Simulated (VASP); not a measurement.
# BP (P1) in VASP: a series of runs

Runs on BP. Level: PBEsol. Tasks: single point.

Everything below comes from runs of VASP 6.6.1. Logs are shortened: lines on timing, memory, paths and dates and some standing lists are left out, and cuts for length are marked.

## 1. The cell of the first run

The typed cell holds 24 atoms: a = 5.416 Å, b = 5.416 Å, c = 8.124 Å, α = 90.00°, β = 90.00°, γ = 90.00°.

## 2. Single point, PBEsol

File INCAR:

```
SYSTEM = BP
ALGO     = Normal         ! electronic algorithm
EDIFF    = 1E-6           ! SCF threshold, eV
ENCUT    = 520            ! plane-wave cutoff, eV
GGA      = PS             ! functional
ISIF     = 2              ! what is computed and relaxed
ISMEAR   = -1             ! smearing method
LASPH    = .True.         ! aspherical terms in the spheres
LCHARG   = .False.        ! write CHGCAR
LREAL    = Auto         
LWAVE    = .False.        ! write WAVECAR
NBANDS   = 66             ! bands
NELM     = 80             ! most SCF steps
PREC     = Accurate       ! precision mode
SIGMA    = 0.069          ! smearing width, eV
```

File KPOINTS:

```
k-points
0
Gamma
  2 2 2
  0 0 0
```

File POSCAR:

```
BP
1.0
    5.4161052877      0.0000000000      0.0000000000
    0.0000000000      5.4161052877      0.0000000000
    0.0000000000      0.0000000000      8.1241579315
B P
12 12
Direct
   -0.0631396514      0.0008760908     -0.0051060061
   -0.0179725088     -0.0011993858      0.3555556187
   -0.0226243755     -0.0273825918      0.6854659950
    0.0126734981      0.5043101740      0.0191459843
   -0.0008345480      0.5409640035      0.3523911061
   -0.0012073251      0.5165335331      0.6337933166
    0.4432973276      0.0107752706     -0.0169084601
    0.4917349015     -0.0274918954      0.3290036977
    0.4631673254      0.0498265794      0.6727018414
    0.5121473555      0.4652215690     -0.0177821506
    0.5017559400      0.4977297997      0.3185916647
    0.5050271098      0.5310219885      0.6989012336
    0.2628451488      0.2517255348      0.1640493712
    0.2664054562      0.2288044516      0.4909988252
    0.2629376506      0.2304480681      0.8406660798
    0.2172675636      0.7790937908      0.1391957184
    0.2506236360      0.7435438911      0.5147719967
    0.2510372173      0.7194278532      0.8242473936
    0.7585251360      0.2498646035      0.1882657886
    0.7424314681      0.2550471098      0.4759678520
    0.7586916763      0.2305979913      0.8422113476
    0.7657179430      0.7614881508      0.1617869829
    0.7505590796      0.7600116285      0.5034926739
    0.7743741632      0.7685928871      0.8453576430
```

Potentials or basis: VASP PAW PBE potentials, release 64 (B, P).

Started as:

```bash
> cat potpaw_PBE.64/B/POTCAR potpaw_PBE.64/P/POTCAR > POTCAR
> mpirun -np 1 vasp_std > vasp.out
```

OUTCAR:

```text
SYSTEM = BP
   EDIFF = 1E-6
   ENCUT = 520
   GGA = PS
   ISIF = 2
   ISMEAR = -1
   LASPH = .True.
   LREAL = Auto
   NELM = 80
   PREC = Accurate

 ion  position               nearest neighbor table
   1  0.937  0.001  0.995-  24 1.96  21 2.00  22 2.09  16 2.26  19 2.28  15 2.50
   2  0.982  0.999  0.356-  20 2.14  23 2.17  14 2.27  19 2.27  22 2.35  17 2.39  16 2.48
   3  0.977  0.973  0.685-  24 2.03  21 2.23  23 2.24  18 2.31  17 2.38  15 2.44
   4  0.013  0.504  0.019-  16 2.10  22 2.25  13 2.26  18 2.35  19 2.38  24 2.39  15 2.48  21 2.48

   5  0.999  0.541  0.352-  23 2.17  17 2.19  20 2.31  22 2.33  19 2.44  16 2.46  14 2.49
   6  0.999  0.517  0.634-  17 2.08  23 2.16  18 2.34  20 2.36  14 2.42  24 2.51
   7  0.443  0.011  0.983-  15 1.93  16 2.16  13 2.20  18 2.29  21 2.38  24 2.49
   8  0.492  0.973  0.329-  14 2.27  23 2.30  22 2.31  17 2.35  20 2.37  13 2.37  19 2.38  16 2.38

   9  0.463  0.050  0.673-  15 2.00  14 2.06  21 2.33  17 2.39  18 2.46  20 2.47
  10  0.512  0.465  0.982-  21 2.17  15 2.18  13 2.31  18 2.35  19 2.44  24 2.44
  11  0.502  0.498  0.319-  19 2.20  13 2.24  20 2.25  22 2.39  14 2.39  23 2.47  17 2.48
  12  0.505  0.531  0.699-  18 1.99  24 2.28  17 2.34  15 2.39  23 2.41  21 2.43
  13  0.263  0.252  0.164-   7 2.20  11 2.24   4 2.26  10 2.31   8 2.37  16 2.58  15 2.63  14 2.66
                            19 2.69  19 2.74  16 2.87
  14  0.266  0.229  0.491-   9 2.06   2 2.27   8 2.27  11 2.39   6 2.42   5 2.49  20 2.59  17 2.64
                            13 2.66  17 2.80  15 2.84  20 2.84
  15  0.263  0.230  0.841-   7 1.93   9 2.00  10 2.18  12 2.39   3 2.44   4 2.48   1 2.50  13 2.63
                            18 2.65  21 2.69  21 2.73  18 2.77  14 2.84
  16  0.217  0.779  0.139-   4 2.10   7 2.16   1 2.26   8 2.38  22 2.45   5 2.46   2 2.48  13 2.58
                            18 2.59  13 2.87
  17  0.251  0.744  0.515-   6 2.08   5 2.19  12 2.34   8 2.35   3 2.38   2 2.39   9 2.39  11 2.48
                            18 2.52  14 2.64  23 2.71  23 2.71  14 2.80
  18  0.251  0.719  0.824-  12 1.99   7 2.29   3 2.31   6 2.34   4 2.35  10 2.35   9 2.46  17 2.52
                            16 2.59  24 2.60  15 2.65  15 2.77  24 2.85
  19  0.759  0.250  0.188-  11 2.20   2 2.27   1 2.28  20 2.34   8 2.38   4 2.38  10 2.44   5 2.44
                            22 2.65  13 2.69  13 2.74  22 2.78  21 2.81
  20  0.742  0.255  0.476-   2 2.14  11 2.25   5 2.31  19 2.34   6 2.36   8 2.37   9 2.47  14 2.59
                            23 2.69  23 2.74  14 2.84
  21  0.759  0.231  0.842-   1 2.00  10 2.17   3 2.23   9 2.33   7 2.38  12 2.43   4 2.48  24 2.50
                            15 2.69  15 2.73  19 2.81  24 2.92
  22  0.766  0.761  0.162-   1 2.09   4 2.25   8 2.31   5 2.33   2 2.35  11 2.39  16 2.45  24 2.57
                            19 2.65  23 2.78  19 2.78
  23  0.751  0.760  0.503-   6 2.16   2 2.17   5 2.17   3 2.24   8 2.30  12 2.41  11 2.47  20 2.69
                            17 2.71  17 2.71  20 2.74  22 2.78  24 2.78
  24  0.774  0.769  0.845-   1 1.96   3 2.03  12 2.28   4 2.39  10 2.44   7 2.49  21 2.50   6 2.51
                            22 2.57  18 2.60  23 2.78  18 2.85  21 2.92

  LATTYP: Found a simple tetragonal cell.
 ALAT       =     5.4161052877
 C/A-ratio  =     1.5000000000

  Lattice vectors:

 A1 = (   5.4161052877,   0.0000000000,   0.0000000000)
 A2 = (   0.0000000000,   5.4161052877,   0.0000000000)
 A3 = (   0.0000000000,   0.0000000000,   8.1241579315)

Analysis of symmetry for initial positions (statically):
=====================================================================
 Subroutine PRICEL returns:
 Original cell was already a primitive cell.

 Routine SETGRP: Setting up the symmetry group for a
 simple tetragonal supercell.

 Subroutine GETGRP returns: Found  1 space group operations
 (whereof  1 operations were pure point group operations)
 out of a pool of 16 trial point group operations.

The static configuration has the point symmetry C_1 .

Analysis of symmetry for dynamics (positions and initial velocities):
=====================================================================
 Subroutine PRICEL returns:
 Original cell was already a primitive cell.

 Routine SETGRP: Setting up the symmetry group for a
 simple tetragonal supercell.

 Subroutine GETGRP returns: Found  1 space group operations
 (whereof  1 operations were pure point group operations)
 out of a pool of 16 trial point group operations.

The dynamic configuration has the point symmetry C_1 .

 Subroutine INISYM returns: Found  1 space group operations
 (whereof  1 operations are pure point group operations),
 and found     1 'primitive' translations

----------------------------------------------------------------------------------------

                                     Primitive cell

  volume of cell :     238.3156

  direct lattice vectors                    reciprocal lattice vectors
     5.416105288  0.000000000  0.000000000     0.184634520  0.000000000  0.000000000
     0.000000000  5.416105288  0.000000000     0.000000000  0.184634520  0.000000000
     0.000000000  0.000000000  8.124157931     0.000000000  0.000000000  0.123089680

  length of vectors
     5.416105288  5.416105288  8.124157931     0.184634520  0.184634520  0.123089680

  position of ions in fractional coordinates (direct lattice)
     0.936860349  0.000876091  0.994893994
     0.982027491  0.998800614  0.355555619
     0.977375624  0.972617408  0.685465995
     0.012673498  0.504310174  0.019145984
     0.999165452  0.540964004  0.352391106
     0.998792675  0.516533533  0.633793317
[... 16 lines left out ...]
     0.750559080  0.760011629  0.503492674
     0.774374163  0.768592887  0.845357643

  ion indices of the primitive-cell ions
   primitive index   ion index
                 1           1
                 2           2
                 3           3
                 4           4
                 5           5
                 6           6
[... 16 lines left out ...]
                23          23
                24          24

----------------------------------------------------------------------------------------

 KPOINTS: k-points

Automatic generation of k-mesh.
 Grid dimensions read from file:
 generate k-points for:    2    2    2

 Generating k-lattice:

  Cartesian coordinates                     Fractional coordinates (reciprocal lattice)
     0.092317260  0.000000000  0.000000000     0.500000000  0.000000000  0.000000000
     0.000000000  0.092317260  0.000000000     0.000000000  0.500000000  0.000000000
     0.000000000  0.000000000  0.061544840     0.000000000  0.000000000  0.500000000

  Length of vectors
     0.092317260  0.092317260  0.061544840

  Shift w.r.t. Gamma in fractional coordinates (k-lattice)
     0.000000000  0.000000000  0.000000000

 Subroutine IBZKPT returns following result:
 ===========================================

 Found      8 irreducible k-points:

 Following reciprocal coordinates:
            Coordinates               Weight
  0.000000  0.000000  0.000000      1.000000
  0.500000  0.000000  0.000000      1.000000
  0.000000  0.500000  0.000000      1.000000
  0.500000  0.500000  0.000000      1.000000
  0.000000  0.000000  0.500000      1.000000
  0.500000  0.000000  0.500000      1.000000
  0.000000  0.500000  0.500000      1.000000
  0.500000  0.500000  0.500000      1.000000
   k-points           NKPTS =      8   k-points in BZ     NKDIM =      8   number of bands    NBANDS=     66
   number of dos      NEDOS =    301   number of ions     NIONS =     24
   total plane-waves  NPLWV =  96000
   dimension x,y,z NGX =    40 NGY =   40 NGZ =   60
   dimension x,y,z NGXF=    80 NGYF=   80 NGZF=  120
   ions per type =              12  12
   NGX,Y,Z   is equivalent  to a cutoff of  12.28, 12.28, 12.28 a.u.
   NGXF,Y,Z  is equivalent  to a cutoff of  24.56, 24.56, 24.56 a.u.
 SYSTEM =  BP
   PREC   = accura    normal or accurate (medium, high low for compatibility)
   ISTART =      0    job   : 0-new  1-cont  2-samecut
   ICHARG =      2    charge: 1-file 2-atom 10-const
   ISPIN  =      1    spin polarized calculation?
   LNONCOLLINEAR =      F non collinear calculations
   LSORBIT =      F    spin-orbit coupling
   LASPH  =      T    aspherical Exc in radial PAW
   ENCUT  =  520.0 eV  38.22 Ry    6.18 a.u.  10.07 10.07 15.11*2*pi/ulx,y,z
   NELM   =     80;   NELMIN=  2; NELMDL= -5     # of ELM steps
   EDIFF  = 0.1E-05   stopping-criterion for ELM
   LREAL  =      T    real-space projection
   EDIFFG = 0.1E-04   stopping-criterion for IOM
   NSW    =      0    number of steps for IOM
   IBRION =     -1    ionic relax: 0-MD 1-quasi-New 2-CG
   NFREE  =      0    steps in history (QN), initial steepest desc. (CG)
   ISIF   =      2    stress and relaxation
   ISYM   =      2    0-nonsym 1-usesym 2-fastsym
   POTIM  = 0.5000    time-step for ionic-motion
   TEBEG  =    0.0;   TEEND  =   0.0 temperature during run
   PSTRESS=    0.0 pullay stress
   NELECT =      96.0000    total number of electrons
   NUPDOWN=      -1.0000    fix difference up-down
   EMIN   =  10.00;   EMAX   =-10.00  energy-range for DOS
   EFERMI =   0.00;   METHOD = LEGACY
   ISMEAR =    -1;   SIGMA  =   0.07  broadening in eV -4-tet -1-fermi 0-gaus
   EFERMI_NEDOS =   21; number of points for ismear=-14 and -15
   IALGO  =     38    algorithm
   IMIX   =      4    mixing-type and parameters
     AMIX     =   0.40;   BMIX     =  1.00
     AMIX_MAG =   1.60;   BMIX_MAG =  1.00
  volume/ion in A,a.u.               =       9.93        67.01
  Fermi-wavevector in a.u.,A,eV,Ry     =   1.209060  2.284791 19.889339  1.461825
  Thomas-Fermi vector in A             =   2.344649
   LORBIT       =      0    0 simple, 1 ext, 2 COOP (PROOUT), +10 PAW based schemes
   GGA     = PS    functional components
   LHFCALC =     F    Hartree Fock is set to
   AEXX    =    0.0000 exact exchange contribution
   IVDW    =     0    specifies the selected vdW correction
   LEPSILON=     F    determine dielectric tensor
   LRPA    =     F    only Hartree local field effects (RPA)
 non-spin polarized calculation
  energy-cutoff  :      520.00
  volume of cell :      238.32
 maximum number of plane-waves:      6452
   NGX = 21   NGY = 21   NGZ = 31

 number of electron      95.9999999 magnetization

 Free energy of the ion-electron system (eV)
  ---------------------------------------------------
  ext. energy  EPLUGINS =         0.00000000
  ---------------------------------------------------
  free energy    TOTEN  =      -123.81818693 eV

  energy without entropy =     -123.63100007  energy(sigma->0) =     -123.72459350

 E-fermi :  10.2446     XC(G=0): -12.1434

 val. band max:       10.2326907567   @ k =   0.5000   0.0000   0.0000
 cond. band min:      10.2590613286   @ k =   0.0000   0.5000   0.5000
 fundamental gap:      0.0263705719
 Fermi energy:        10.2446493613

 k-point     1 :       0.0000    0.0000    0.0000
  band No.  band energies     occupation
      1      -7.3684      2.00000
      2      -5.6307      2.00000
      3      -5.2143      2.00000
      4      -3.9506      2.00000
      5      -3.6991      2.00000
      6      -2.1419      2.00000
[... 493 lines left out ...]
     59      12.8696      0.00000
     60      13.0625      0.00000
 [bands above 60 left out]

------------------------ aborting loop because EDIFF is reached ----------------------------------------

  FORCE on cell =-STRESS in cart. coord.  units (eV):
  Direction    XX          YY          ZZ          XY          YZ          ZX
  --------------------------------------------------------------------------------------
  -------------------------------------------------------------------------------------
  Total        1.7510923      0.5768023      7.8718842     -1.3021157      0.3435750     -1.5622254
  in kB       11.7724560      3.8777963     52.9220581     -8.7540211      2.3098274    -10.5027187
  external PRESSURE =      22.8574368 kB  Pullay stress =       0.0000000 kB

 VOLUME and BASIS-vectors are now :
 -----------------------------------------------------------------------------
  energy-cutoff  :      520.00
  volume of cell :      238.32
      direct lattice vectors                 reciprocal lattice vectors
     5.416105288  0.000000000  0.000000000     0.184634520  0.000000000  0.000000000
     0.000000000  5.416105288  0.000000000     0.000000000  0.184634520  0.000000000
     0.000000000  0.000000000  8.124157931     0.000000000  0.000000000  0.123089680

 POSITION                                       TOTAL-FORCE (eV/Angst)
 -----------------------------------------------------------------------------------
      5.07413      0.00475      8.08268        -0.352934      0.092551      1.034988
      5.31876      5.40961      2.88859         0.467414      0.033596      0.246227
      5.29357      5.26780      5.56883         0.113380     -0.389355      0.014957
      0.06864      2.73140      0.15555         0.346726      0.139264     -0.339871
      5.41159      2.92992      2.86288         0.066562      0.849555      0.596037
      5.40957      2.79760      5.14904        -0.239653     -0.634428     -0.653312
[... 16 lines left out ...]
      4.06511      4.11630      4.09045        -0.038096      0.278490      0.348652
      4.19409      4.16278      6.86782        -0.238750     -1.415881     -0.374856
 -----------------------------------------------------------------------------------
    total drift:                                0.005361      0.003001      0.003954

  FREE ENERGIE OF THE ION-ELECTRON SYSTEM (eV)
  ---------------------------------------------------
  free  energy   TOTEN  =      -123.8181869336 eV

  energy  without entropy=     -123.6310000747  energy(sigma->0) =     -123.72459350
```

Wall time 74 s (1 thread of Intel Xeon 6975P-C (Granite Rapids), shared host); peak memory 0.32 GiB.

Results:

- Free energy: -123.8182 eV
- Pressure: 2.3 GPa
- Largest force: 1.484 eV/Å
- Band gap on the k mesh: zero (band 48 reaches 10.90 eV, above the bottom of band 49 at 9.03 eV)

Forces in eV/Å, atoms in the order of the input:
```
B   -0.353  0.093  1.035
B    0.467  0.034  0.246
B    0.113 -0.389  0.015
B    0.347  0.139 -0.340
B    0.067  0.850  0.596
B   -0.240 -0.634 -0.653
B   -0.411 -0.720  0.644
B   -0.178 -0.404  0.033
B    0.330  0.901 -1.107
B    0.455 -0.437 -0.365
B   -0.499 -0.483  0.350
B    0.322  0.420  0.191
P    0.590  0.877  0.529
P   -0.052 -0.174 -0.502
P   -0.946  0.445 -0.680
P    0.561  0.283  0.498
P    0.080 -0.210 -1.197
P   -0.385 -0.090  0.139
P    0.461 -0.056 -0.261
P    0.066  0.306  1.005
P    0.087  0.857 -0.636
P   -0.605 -0.469  0.488
P   -0.038  0.278  0.349
P   -0.239 -1.416 -0.375
```

Levels at points of the mesh, in eV from the Fermi level:
```tsv
k point	band 43	band 44	band 45	band 46	band 47	band 48	band 49	band 50	band 51	band 52
(0.00, 0.00, 0.00)	-0.38	-0.26	-0.08	0.06	0.33	0.43	0.55	0.69	1.12	1.22
(0.50, 0.00, 0.00)	-1.07	-0.90	-0.60	-0.48	-0.32	-0.11	-0.01	0.03	0.15	0.40
(0.00, 0.50, 0.00)	-1.23	-1.00	-0.58	-0.41	-0.32	-0.11	0.03	0.11	0.29	0.49
(0.50, 0.50, 0.00)	-3.00	-2.83	0.04	0.13	0.57	0.65	0.85	1.01	1.19	1.35
(0.00, 0.00, 0.50)	-0.93	-0.69	-0.52	-0.28	-0.07	0.13	0.52	0.86	1.72	1.91
(0.50, 0.00, 0.50)	-1.46	-1.28	-0.53	-0.45	-0.07	0.03	0.29	0.33	0.45	0.77
(0.00, 0.50, 0.50)	-1.27	-1.17	-0.72	-0.45	-0.28	0.01	0.15	0.27	0.52	0.52
(0.50, 0.50, 0.50)	-2.04	-1.82	-1.62	-1.57	-1.47	-1.43	-1.21	-1.11	-1.02	-0.90
```

Caveat: the k points lie up to 0.58 Å⁻¹ apart; the PAW data sets were made with another functional, which shifts forces and pressure a little.

(Part 1 of 2 ends here.)
